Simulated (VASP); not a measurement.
Write the native input for VASP 6.6.1 that does the following.

| Property | Result |
| --- | --- |
| Task | single point |
| Functional | LDA |
| Potentials or basis | VASP PAW LDA potentials, release 64 (Cs_sv, Br) |
| Cutoff | 500 eV |
| k mesh | 6 × 6 × 6 |
| Occupations | fermi-dirac, width 0.05 eV |
| Spin | no spin polarisation |
| Dipole correction | no |
| Further INCAR settings | ALGO = Normal; EDIFF = 1e-06; NBANDS = 15 |

The structure of CsBr lies in POSCAR:

```
CsBr
1.0
    0.0000000000      3.5127267648      3.5127267648
    3.5127267648      0.0000000000      3.5127267648
    3.5127267648      3.5127267648      0.0000000000
Cs Br
1 1
Direct
    0.0000000000      0.0000000000      0.0000000000
    0.5000000000      0.5000000000      0.5000000000
```

These files were run (other wordings do the same):

INCAR

```
SYSTEM = CsBr
PREC = Accurate ; ENCUT = 500
EDIFF = 1E-6 ; ISMEAR = -1
SIGMA = 0.05 ; LREAL = .FALSE.
LASPH = .TRUE. ; NELM = 120
ALGO = Normal ; ISIF = 2
LWAVE = .FALSE. ; LCHARG = .FALSE.
NBANDS = 15 ; GGA_COMPAT = .FALSE.
```

KPOINTS

```
regular mesh
0
G
  6 6 6
  0 0 0
```

Potentials or basis: VASP PAW LDA potentials, release 64 (Cs_sv, Br).

Command:

```sh
$ cat potpaw_LDA.64/Cs_sv/POTCAR potpaw_LDA.64/Br/POTCAR > POTCAR
$ mpirun -np 1 vasp_std > vasp.out
```

It gave:

The pressure is 0.1 GPa and the band gap on the k mesh is 4.24 eV (least direct gap 4.25 eV).

Caveat: spin-orbit coupling is left out, which moves the levels of the heavy elements.

It took 16 s on 1 thread of AMD EPYC 7R13 Processor (Zen 3), with other jobs on the host, peak memory 0.15 GiB.
